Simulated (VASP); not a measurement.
A run of VASP 6.6.1:

INCAR

```
ALGO = Normal
EDIFF = 1E-6
ENCUT = 600
GGA = PE
GGA_COMPAT = False
ISIF = 2
ISMEAR = 0
LASPH = True
LCHARG = True
LELF = True
LREAL = False
LVHAR = True
LWAVE = False
NBANDS = 21
NELM = 120
PREC = Accurate
SIGMA = 0.15
```

The input KPOINTS:

```
k-points
0
Gamma
  3 3 2
```

Contents of POSCAR:

```
Be3Se2S
1.0
    4.8631979897     -0.3665163621     -1.2346961236
    0.4136515922      3.5660418578      0.5916802806
   -0.9993463400      0.9710086149      6.0578844188
Be Se S
3 2 1
Direct
    0.7147221610      0.5900640536      0.0073258383
    0.3949336311      0.9095686551      0.3679177121
    0.0808544529      0.2498988948      0.6876081144
   -0.0230126883      0.0848682251      0.0183885304
    0.6460774477      0.4154835341      0.3563720066
    0.3114259855      0.7501165973      0.6873887881
```

Potentials or basis: VASP PAW PBE potentials, release 64 (Be, Se, S).

The run is started by

```bash
$ cat potpaw_PBE.64/Be/POTCAR potpaw_PBE.64/Se/POTCAR potpaw_PBE.64/S/POTCAR > POTCAR
$ mpirun -np 1 vasp_std > vasp.out
```

Hardware: 1 thread of Intel Xeon 8481C, with other jobs on the host.

**Question.** How long does it take, and how much memory?

**Answer.** Wall time 57 s on 1 thread of Intel Xeon 8481C, with other jobs on the host, peak memory 0.24 GiB. Counts: scf iterations 13, k points 10.
